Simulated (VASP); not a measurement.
# PbF2 in VASP: a series of runs

The runs below take PbF2 through single point, with PBE.

All numbers are computed with VASP 6.6.1; they aren't measurements. Logs are shortened: lines on timing, memory, paths and dates and some standing lists are left out, and cuts for length are marked.

### Step 1. The cell of the first run

It takes space group C2/m (No. 12, monoclinic). The conventional cell has a = 7.368 Å, b = 4.242 Å, c = 4.273 Å, α = 90.00°, β = 124.40°, γ = 90.00°. Pb (site symmetry 2/m) has 8 F at 2.60 to 2.64 Å within 3.4 Å. Within 3.4 Å of F (site symmetry m) lie 4 Pb at 2.60 to 2.64 Å and 6 F at 3.01 to 3.04 Å.

### Step 2. Single point, PBE

Input file INCAR:

```
SYSTEM = PbF2
ALGO = Normal
EDIFF = 1E-6
ENCUT = 520
GGA = PE
ISIF = 2
ISMEAR = 0
LASPH = .TRUE.
LCHARG = .TRUE.
LELF = .TRUE.
LREAL = .FALSE.
LVHAR = .TRUE.
LWAVE = .FALSE.
NBANDS = 21
NELM = 80
PREC = Accurate
SIGMA = 0.05
```

Input file KPOINTS:

```
k-points
0
G
  10 10 10
  0 0 0
```

Input file POSCAR:

```
PbF2
1.0
    2.1210841894      1.2491006983      3.4660246807
   -2.1210841894      1.2491006983      3.4660246807
    0.0000000000     -2.4982013965      3.4660246807
Pb F
1 2
Direct
    0.0000000000      0.0000000000      0.0000000000
    0.2499510902      0.2499510902      0.2499510902
    0.7500489098      0.7500489098      0.7500489098
```

Potentials or basis: VASP PAW PBE potentials, release 64 (Pb_d, F).

On the command line:

```sh
$ cat potpaw_PBE.64/Pb_d/POTCAR potpaw_PBE.64/F/POTCAR > POTCAR
$ mpirun -np 1 vasp_std > vasp.out
```

OUTCAR:

```text
SYSTEM = PbF2
   EDIFF = 1E-6
   ENCUT = 520
   GGA = PE
   ISIF = 2
   ISMEAR = 0
   LASPH = .TRUE.
   LREAL = .FALSE.
   NELM = 80
   PREC = Accurate

 ion  position               nearest neighbor table
   1  0.000  0.000  0.000-   2 2.60   3 2.60   3 2.61   3 2.61   2 2.61   2 2.61   3 2.64   2 2.64

   2  0.250  0.250  0.250-   1 2.60   1 2.61   1 2.61   1 2.64
   3  0.750  0.750  0.750-   1 2.60   1 2.61   1 2.61   1 2.64

  LATTYP: Found a base centered monoclinic cell.
 ALAT       =     7.3684678575
 B/A-ratio  =     0.5757191944
 C/A-ratio  =     0.5798368899
 COS(beta)  =    -0.5649491572

  Lattice vectors:

 A1 = (  -2.1210841894,  -1.2491006983,  -3.4660246807)
 A2 = (   2.1210841894,  -1.2491006983,  -3.4660246807)
 A3 = (   0.0000000000,  -2.4982013965,   3.4660246807)

Analysis of symmetry for initial positions (statically):
=====================================================================
 Subroutine PRICEL returns:
 Original cell was already a primitive cell.

 Routine SETGRP: Setting up the symmetry group for a
 base centered monoclinic supercell.

 Subroutine GETGRP returns: Found  4 space group operations
 (whereof  4 operations were pure point group operations)
 out of a pool of  4 trial point group operations.

The static configuration has the point symmetry C_2h.

Analysis of symmetry for dynamics (positions and initial velocities):
=====================================================================
 Subroutine PRICEL returns:
 Original cell was already a primitive cell.

 Routine SETGRP: Setting up the symmetry group for a
 base centered monoclinic supercell.

 Subroutine GETGRP returns: Found  4 space group operations
 (whereof  4 operations were pure point group operations)
 out of a pool of  4 trial point group operations.

The dynamic configuration has the point symmetry C_2h.

 Subroutine INISYM returns: Found  4 space group operations
 (whereof  4 operations are pure point group operations),
 and found     1 'primitive' translations

----------------------------------------------------------------------------------------

                                     Primitive cell

  volume of cell :      55.0983

  direct lattice vectors                    reciprocal lattice vectors
     2.121084189  1.249100698  3.466024681     0.235728503  0.133429328  0.096171656
    -2.121084189  1.249100698  3.466024681    -0.235728503  0.133429328  0.096171656
     0.000000000 -2.498201396  3.466024681     0.000000000 -0.266858656  0.096171656

  length of vectors
     4.251185456  4.251185456  4.272509486     0.287437471  0.287437471  0.283659179

  position of ions in fractional coordinates (direct lattice)
     0.000000000  0.000000000  0.000000000
     0.249951090  0.249951090  0.249951090
     0.750048910  0.750048910  0.750048910

  ion indices of the primitive-cell ions
   primitive index   ion index
                 1           1
                 2           2
                 3           3

----------------------------------------------------------------------------------------

 KPOINTS: k-points

Automatic generation of k-mesh.
 Grid dimensions read from file:
 generate k-points for:   10   10   10

 Generating k-lattice:

  Cartesian coordinates                     Fractional coordinates (reciprocal lattice)
     0.023572850  0.013342933  0.009617166     0.100000000 -0.000000000 -0.000000000
    -0.023572850  0.013342933  0.009617166    -0.000000000  0.100000000 -0.000000000
     0.000000000 -0.026685866  0.009617166     0.000000000  0.000000000  0.100000000

  Length of vectors
     0.028743747  0.028743747  0.028365918

  Shift w.r.t. Gamma in fractional coordinates (k-lattice)
     0.000000000  0.000000000  0.000000000

 Subroutine IBZKPT returns following result:
 ===========================================

 Found    282 irreducible k-points:

 Following reciprocal coordinates:
            Coordinates               Weight
  0.000000  0.000000  0.000000      1.000000
  0.100000 -0.000000  0.000000      4.000000
  0.200000 -0.000000  0.000000      4.000000
  0.300000 -0.000000 -0.000000      4.000000
  0.400000 -0.000000 -0.000000      4.000000
  0.500000 -0.000000 -0.000000      2.000000
[... 16 lines left out ...]
  0.300000  0.300000 -0.000000      2.000000
  0.400000  0.300000  0.000000      4.000000
 [... further k-points ...]
   k-points           NKPTS =    282   k-points in BZ     NKDIM =    282   number of bands    NBANDS=     21
   number of dos      NEDOS =    301   number of ions     NIONS =      3
   total plane-waves  NPLWV =  32768
   dimension x,y,z NGX =    32 NGY =   32 NGZ =   32
   dimension x,y,z NGXF=    64 NGYF=   64 NGZF=   64
   ions per type =               1   2
   NGX,Y,Z   is equivalent  to a cutoff of  12.51, 12.51, 12.45 a.u.
   NGXF,Y,Z  is equivalent  to a cutoff of  25.03, 25.03, 24.90 a.u.
 SYSTEM =  PbF2
   PREC   = accura    normal or accurate (medium, high low for compatibility)
   ISTART =      0    job   : 0-new  1-cont  2-samecut
   ICHARG =      2    charge: 1-file 2-atom 10-const
   ISPIN  =      1    spin polarized calculation?
   LNONCOLLINEAR =      F non collinear calculations
   LSORBIT =      F    spin-orbit coupling
   LASPH  =      T    aspherical Exc in radial PAW
   ENCUT  =  520.0 eV  38.22 Ry    6.18 a.u.   7.90  7.90  7.94*2*pi/ulx,y,z
   NELM   =     80;   NELMIN=  2; NELMDL= -5     # of ELM steps
   EDIFF  = 0.1E-05   stopping-criterion for ELM
   LREAL  =      F    real-space projection
   EDIFFG = 0.1E-04   stopping-criterion for IOM
   NSW    =      0    number of steps for IOM
   IBRION =     -1    ionic relax: 0-MD 1-quasi-New 2-CG
   NFREE  =      0    steps in history (QN), initial steepest desc. (CG)
   ISIF   =      2    stress and relaxation
   ISYM   =      2    0-nonsym 1-usesym 2-fastsym
   POTIM  = 0.5000    time-step for ionic-motion
   TEBEG  =    0.0;   TEEND  =   0.0 temperature during run
   PSTRESS=    0.0 pullay stress
   NELECT =      28.0000    total number of electrons
   NUPDOWN=      -1.0000    fix difference up-down
   EMIN   =  10.00;   EMAX   =-10.00  energy-range for DOS
   EFERMI =   0.00;   METHOD = LEGACY
   ISMEAR =     0;   SIGMA  =   0.05  broadening in eV -4-tet -1-fermi 0-gaus
   EFERMI_NEDOS =   21; number of points for ismear=-14 and -15
   IALGO  =     38    algorithm
   IMIX   =      4    mixing-type and parameters
     AMIX     =   0.40;   BMIX     =  1.00
     AMIX_MAG =   1.60;   BMIX_MAG =  1.00
  volume/ion in A,a.u.               =      18.37       123.94
  Fermi-wavevector in a.u.,A,eV,Ry     =   1.306416  2.468768 23.221366  1.706722
  Thomas-Fermi vector in A             =   2.437219
   LORBIT       =      0    0 simple, 1 ext, 2 COOP (PROOUT), +10 PAW based schemes
   GGA     = PE    functional components
   LHFCALC =     F    Hartree Fock is set to
   AEXX    =    0.0000 exact exchange contribution
   IVDW    =     0    specifies the selected vdW correction
   LEPSILON=     F    determine dielectric tensor
   LRPA    =     F    only Hartree local field effects (RPA)
 non-spin polarized calculation
 Gauss-broadening in eV      SIGMA  =   0.05
  energy-cutoff  :      520.00
  volume of cell :       55.10
 maximum number of plane-waves:      1495
   NGX = 15   NGY = 15   NGZ = 15

 number of electron      28.0000026 magnetization

 Free energy of the ion-electron system (eV)
  ---------------------------------------------------
  ext. energy  EPLUGINS =         0.00000000
  ---------------------------------------------------
  free energy    TOTEN  =       -14.34511157 eV

  energy without entropy =      -14.34511157  energy(sigma->0) =      -14.34511157

 E-fermi :   1.4550     XC(G=0):  -9.1268

 val. band max:        1.2409115215   @ k =   0.5000   0.5000   0.5000
 cond. band min:       5.6248100303   @ k =   0.5000  -0.0000   0.5000
 fundamental gap:      4.3838985088
 Fermi energy:         1.4549795136

 k-point     1 :       0.0000    0.0000    0.0000
  band No.  band energies     occupation
      1     -19.4383      2.00000
      2     -18.9113      2.00000
      3     -13.1776      2.00000
      4     -13.1696      2.00000
      5     -13.1690      2.00000
      6     -13.1385      2.00000
[... 13 lines left out ...]
     20      16.3357      0.00000
     21      18.1215      0.00000

 k-point     2 :       0.1000   -0.0000    0.0000
  band No.  band energies     occupation
      1     -19.4217      2.00000
      2     -18.9262      2.00000
      3     -13.1728      2.00000
      4     -13.1665      2.00000
      5     -13.1540      2.00000
      6     -13.1385      2.00000
[... 13 lines left out ...]
     20      16.0187      0.00000
     21      18.0440      0.00000

 k-point     3 :       0.2000   -0.0000    0.0000
  band No.  band energies     occupation
      1     -19.3760      2.00000
      2     -18.9671      2.00000
      3     -13.1659      2.00000
      4     -13.1613      2.00000
      5     -13.1364      2.00000
      6     -13.1316      2.00000
[... 13 lines left out ...]
     20      15.5249      0.00000
     21      17.1563      0.00000

 k-point     4 :       0.3000   -0.0000   -0.0000
  band No.  band energies     occupation
      1     -19.3115      2.00000
      2     -19.0244      2.00000
      3     -13.1631      2.00000
      4     -13.1608      2.00000
      5     -13.1283      2.00000
      6     -13.1215      2.00000
[... 13 lines left out ...]
     20      15.1698      0.00000
     21      16.1792      0.00000

 k-point     5 :       0.4000   -0.0000   -0.0000
  band No.  band energies     occupation
      1     -19.2416      2.00000
      2     -19.0879      2.00000
      3     -13.1641      2.00000
      4     -13.1628      2.00000
      5     -13.1188      2.00000
      6     -13.1105      2.00000
[... 13 lines left out ...]
     20      14.9853      0.00000
     21      15.4333      0.00000
[... 382 lines left out ...]
     20      16.0951      0.00000
     21      17.7931      0.00000

 k-point    22 :      -0.2000    0.2000    0.0000
  band No.  band energies     occupation
      1     -19.2916      2.00000
      2     -19.0414      2.00000
      3     -13.1519      2.00000
      4     -13.1456      2.00000
      5     -13.1432      2.00000
      6     -13.1064      2.00000
[... 13 lines left out ...]
     20      15.7440      0.00000
     21      17.8773      0.00000

 k-point    23 :       0.3000    0.3000   -0.0000
  band No.  band energies     occupation
      1     -19.2911      2.00000
      2     -19.0376      2.00000
      3     -13.1516      2.00000
      4     -13.1301      2.00000
      5     -13.1276      2.00000
      6     -13.1223      2.00000
[... 13 lines left out ...]
     20      17.1501      0.00000
     21      17.5229      0.00000

 k-point    24 :       0.4000    0.3000    0.0000
  band No.  band energies     occupation
      1     -19.2527      2.00000
      2     -19.0693      2.00000
      3     -13.1544      2.00000
      4     -13.1299      2.00000
      5     -13.1167      2.00000
      6     -13.1094      2.00000
[... 13 lines left out ...]
     20      17.0192      0.00000
     21      18.1601      0.00000

 [... further k-points ...]
[... 5 lines left out ...]
  --------------------------------------------------------------------------------------
  -------------------------------------------------------------------------------------
  Total       -0.3818289     -0.7104617     -0.3899079      0.0000000     -0.0150402      0.0000000
  in kB      -11.1030213    -20.6591762    -11.3379463      0.0000000     -0.4373471      0.0000000
  external PRESSURE =     -14.3667146 kB  Pullay stress =       0.0000000 kB

 VOLUME and BASIS-vectors are now :
 -----------------------------------------------------------------------------
  energy-cutoff  :      520.00
  volume of cell :       55.10
      direct lattice vectors                 reciprocal lattice vectors
     2.121084189  1.249100698  3.466024681     0.235728503  0.133429328  0.096171656
    -2.121084189  1.249100698  3.466024681    -0.235728503  0.133429328  0.096171656
     0.000000000 -2.498201396  3.466024681     0.000000000 -0.266858656  0.096171656

 POSITION                                       TOTAL-FORCE (eV/Angst)
 -----------------------------------------------------------------------------------
      0.00000      0.00000      0.00000         0.000000      0.000000     -0.000000
      0.00000      0.00000      2.59901         0.000000     -0.024683      0.020381
      0.00000      0.00000      7.79906         0.000000      0.024683     -0.020381
 -----------------------------------------------------------------------------------
    total drift:                               -0.000000     -0.000000      0.000000

  FREE ENERGIE OF THE ION-ELECTRON SYSTEM (eV)
  ---------------------------------------------------
  free  energy   TOTEN  =       -14.3451115707 eV

  energy  without entropy=      -14.3451115707  energy(sigma->0) =      -14.34511157
```

Run time: 87 s. Hardware: 1 thread of Intel Xeon 6975P-C (Granite Rapids), shared host; peak memory 0.39 GiB.

Results:

- Free energy: -14.3451 eV
- Pressure: -1.4 GPa
- Largest force: 0.032 eV/Å
- Band gap on the k mesh: 4.38 eV (least direct gap 4.54 eV)

Forces in eV/Å, atoms in the order of the input:
```
Pb   0.000  0.000  0.000
F    0.000 -0.025  0.020
F    0.000  0.025 -0.020
```

Caveat: spin-orbit coupling is left out, which moves the levels of the heavy elements.

### Step 3. Single point, PBE

This run uses another cell than the first one, of 18.01 Å³/atom.

Input file INCAR:

```
PREC = Accurate ; ENCUT = 600
EDIFF = 1E-6 ; ISMEAR = 0
SIGMA = 0.05 ; LREAL = False
LASPH = True ; NELM = 120
ALGO = Normal ; ISIF = 2
LWAVE = False ; LCHARG = True
GGA = PE ; LELF = True
LVHAR = True ; ISYM = 0
NBANDS = 21 ; GGA_COMPAT = False
```

Input file KPOINTS:

```
regular mesh
0
Gamma
  10 10 10
```

Input file POSCAR:

```
PbF2
1.0
    2.1210841894      1.2246085277      3.4660246807
   -2.1210841894      1.2246085277      3.4660246807
    0.0000000000     -2.4492170554      3.4660246807
Pb F
1 2
Direct
    0.0000000000      0.0000000000      0.0000000000
    0.2499510902      0.2499510902      0.2499510902
    0.7500489098      0.7500489098      0.7500489098
```

Potentials or basis: VASP PAW PBE potentials, release 64 (Pb_d, F).

On the command line:

```sh
$ cat potpaw_PBE.64/Pb_d/POTCAR potpaw_PBE.64/F/POTCAR > POTCAR
$ mpirun -np 1 vasp_std > vasp.out
```

It took 18 min on 1 thread of Intel Xeon 8259CL, shared host; peak memory 0.7 GiB.

It converged, with:

```
Free energy            : -14.3543 eV
Pressure               : -0.2 GPa
Band gap on the k mesh : 4.43 eV (least direct gap 4.56 eV)
```

Levels at points of the mesh, in eV from the valence-band top:
```tsv
k point	band 12	band 13	band 14	band 15	band 16	band 17
(0.00, 0.00, 0.00)	-1.75	-1.75	-1.74	6.74	6.74	6.74
(0.50, 0.00, 0.00)	-1.92	-1.91	0.00	5.04	7.56	7.56
(0.00, 0.50, 0.00)	-1.92	-1.91	0.00	5.04	7.56	7.56
(0.00, 0.00, 0.50)	-1.92	-1.91	0.00	5.04	7.56	7.56
(0.50, 0.50, 0.00)	-1.35	-1.34	-0.13	4.43	7.77	7.77
(0.50, 0.00, 0.50)	-1.35	-1.34	-0.13	4.43	7.77	7.77
(0.00, 0.50, 0.50)	-1.35	-1.34	-0.13	4.43	7.77	7.77
(0.50, 0.50, 0.50)	-1.91	-1.91	0.00	5.03	7.56	7.56
```

Caveat: spin-orbit coupling is left out, which moves the levels of the heavy elements. A k mesh can miss the band edges.
